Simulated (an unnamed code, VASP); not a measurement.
**BC5: VASP beside the unnamed code**

```xyz
6
Lattice="2.6110 0.0000 0.0000 -1.3055 2.2612 0.0000 0.0000 0.0000 10.2687" Properties=species:S:1:pos:R:3 pbc="T T T"
B     0.0000    0.0000    0.0000
C     1.3055    0.7537    9.5767
C     0.0000    0.0000    5.9400
C     1.3055    0.7537    5.1344
C     0.0000    0.0000    4.3287
C     1.3055    0.7537    0.6920
```

Change from the starting cell: species swapped into the Ca5Mg type (P-6m2, No. 187).

Alike in both runs: functional PBE; k mesh 18 × 18 × 4; occupations gaussian, width 0.1 eV; no spin polarisation.

The unnamed code relaxed the structure, and its values are those at the end. VASP's run is a single point on that final structure, the one shown.

```csv
,VASP,unnamed code
version,VASP 6.6.1,unnamed code
potentials or method,"VASP PAW PBE potentials, release 64 (B, C)","scalar-relativistic, plane waves, PAW"
plane-wave cutoff (eV),520,420
valence electrons in the cell,23,23
```

|  | VASP | unnamed code | unnamed code less VASP |
| --- | --- | --- | --- |
| gap on the k mesh at the Fermi level (eV) | none | none | - |
| pressure (GPa) | 0.4 | 0.0 | -0.37 |
| rms of the force components (eV/Å) | 0.053 | 0.001 | -0.0522 |

A gap of «none» marks a metal or a gap that the smearing closes.

How long it took:

- unnamed code: 207 s of wall time on 1 thread of an AMD EPYC 9R45 (Zen 5), started by `dft run input.yaml --threads 1 --pin off --max-ram 2560MiB --backend cpu --events-out ev --progress --plain --runs-dir out`.

Each run was timed once on a host shared with other jobs, which can slow it. The unnamed code's time covers its whole relaxation, of 28 steps. The unnamed code was a development build.
